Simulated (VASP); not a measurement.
A run of VASP 6.6.1 is set up as follows.

Contents of INCAR:

```
ALGO = Normal
EDIFF = 1E-8
ENCUT = 600
IBRION = 6
ISIF = 3
ISMEAR = -1
LASPH = True
LCHARG = False
LMIXTAU = True
LREAL = False
LWAVE = False
METAGGA = R2SCAN
NELM = 100
NFREE = 2
NSW = 1
POTIM = 0.015
PREC = Accurate
SIGMA = 0.1
```

KPOINTS

```
k-points
0
Gamma
  7 7 7
```

Contents of POSCAR:

```
Pb
1.0
    0.0000000000      2.4750200000      2.4750200000
    2.4750200000      0.0000000000      2.4750200000
    2.4750200000      2.4750200000      0.0000000000
Pb
1
Direct
    0.0000000000      0.0000000000      0.0000000000
```

Potentials or basis: VASP PAW PBE potentials, release 64 (Pb_d).

The run is started by

```sh
$ cat potpaw_PBE.64/Pb_d/POTCAR > POTCAR
$ mpirun -np 1 vasp_std > vasp.out
```

Task: What does it give for the elastic constants C11, C12, C44?

Result: 64, 47, 25 GPa.

Task: Estimate the Voigt bulk modulus.

Result: 53 GPa.

Clamped-ion elastic tensor (GPa):
```
64 47 47  0  0  0
47 64 47  0  0  0
47 47 64  0  0  0
 0  0  0 25  0  0
 0  0  0  0 25  0
 0  0  0  0  0 25
```

On the elastic constants: the cell is under a pressure of 1.8 GPa, the mean of the first three numbers on OUTCAR's first "in kB" line. With IBRION = 6, VASP's tables follow a convention in which the nine constants of the upper-left block (C11, C12, …, C33) lack the cell's pressure, while stability, moduli and sound speeds follow from the slopes of stress against strain, which include it. So 1.8 GPa was added to those nine, and the others, such as C44, are unchanged. That makes C11 64 GPa in place of 62, and the Voigt bulk modulus 53 GPa in place of 51.

Caveat: the cell is under stress, which shifts elastic constants; the PAW data sets were made with another functional, which shifts forces and pressure a little.

Timing: the r2SCAN elastic-constant run behind this took 14 min (wall time) on one MPI rank of Intel Xeon 6975P-C (Granite Rapids). The host was shared with other jobs, which can slow a run.
